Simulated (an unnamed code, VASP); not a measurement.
One calculation of Ta2N, two programs

INCAR

```
PREC = Accurate ; ENCUT = 520
EDIFF = 1E-6 ; ISMEAR = 0
SIGMA = 0.15 ; LREAL = F
LASPH = T ; NELM = 100
ALGO = Normal ; ISIF = 2
LWAVE = F ; LCHARG = T
GGA = CA ; LELF = T
LVHAR = T ; NBANDS = 50
```

The input KPOINTS:

```
regular mesh
0
Gamma
  9 9 8
```

The input POSCAR:

```
Ta2N
1.0
    5.1282710815      0.0000000000      0.0000000000
   -2.5641355407      4.4412130340      0.0000000000
    0.0000000000      0.0000000000      5.0769883706
Ta N
6 3
Direct
    0.7147405334      0.7147405334      0.7526041962
    0.0000000000      0.2852594666      0.7526041962
    0.2852594666      0.0000000000      0.7526041962
    0.2852594666      0.2852594666      0.2473958038
    0.0000000000      0.7147405334      0.2473958038
    0.7147405334      0.0000000000      0.2473958038
    0.6666666667      0.3333333333      0.5000000000
    0.3333333333      0.6666666667      0.5000000000
    0.0000000000      0.0000000000      0.0000000000
```

Input for the unnamed code:

```yaml
crystal:
  lattice:
    - [5.1282710815, 0.0, 0.0]
    - [-2.5641355407, 4.441213034, 0.0]
    - [0.0, 0.0, 5.0769883706]
  atoms:
    - { symbol: Ta, position: [0.7147405334, 0.7147405334, 0.7526041962] }
    - { symbol: Ta, position: [0.0, 0.2852594666, 0.7526041962] }
    - { symbol: Ta, position: [0.2852594666, 0.0, 0.7526041962] }
    - { symbol: Ta, position: [0.2852594666, 0.2852594666, 0.2473958038] }
    - { symbol: Ta, position: [0.0, 0.7147405334, 0.2473958038] }
    - { symbol: Ta, position: [0.7147405334, 0.0, 0.2473958038] }
    - { symbol: "N", position: [0.6666666667, 0.3333333333, 0.5] }
    - { symbol: "N", position: [0.3333333333, 0.6666666667, 0.5] }
    - { symbol: "N", position: [0.0, 0.0, 0.0] }
basis:
  ecutwfc: 520.0
kpoints:
  mp_grid: { grid: [9, 9, 8] }
hamiltonian:
  xc: lda
  pseudopotentials: { kind: paw, paw: { folder: soft_1 } }
scf:
  occupations: { method: gaussian, width: 0.15 }
output:
  forces: true
  stress: true
  eigenvalues: true
```

Alike in both runs: task single point; functional LDA; k mesh 9 × 9 × 8; occupations gaussian, width 0.15 eV; no spin polarisation.

```csv
,VASP,unnamed code
version,VASP 6.6.1,unnamed code
potentials or method,"VASP PAW LDA potentials, release 64 (Ta_pv, N), cutoff 520 eV","scalar-relativistic, plane waves, PAW"
valence electrons in the cell,81,93
```

The unnamed code gave:

- gap on the k mesh at the Fermi level (eV): none
- rms of the force components (eV/Å): 4.861

**Question.** Estimate VASP's values.

**Answer.** gap on the k mesh at the Fermi level (eV): none; rms of the force components (eV/Å): 4.913.

LDA's correlation is that of Perdew and Zunger in VASP and of Perdew and Wang (1992) in the unnamed code. Atom by atom the forces differ by 0.053 eV/Å (rms over components). A gap of «none» marks a metal or a gap that the smearing closes. VASP's potentials hold 81 valence electrons a cell and the unnamed code's 93, so a difference there can come from the potentials and not from the codes.

Spin-orbit coupling is off throughout.

How long it took:

|  | unnamed code | VASP |
| --- | --- | --- |
| wall time | 8.1 s | not given |
| run on | 4 threads | 1 core |
| processor | AMD EPYC 7R43 (Zen 3) | Intel Xeon 6975P-C (Granite Rapids) |
| launch command | `dft run input.yaml --threads 4 --pin off --max-ram 8192MiB --backend cpu --events-out ev --progress --plain --runs-dir out` | `mpirun -np 1 vasp_std > vasp.out` |

Each time is that of a single run on a host shared with other jobs, which can slow it. A time includes anything else that the run computed. The unnamed code was a development build.
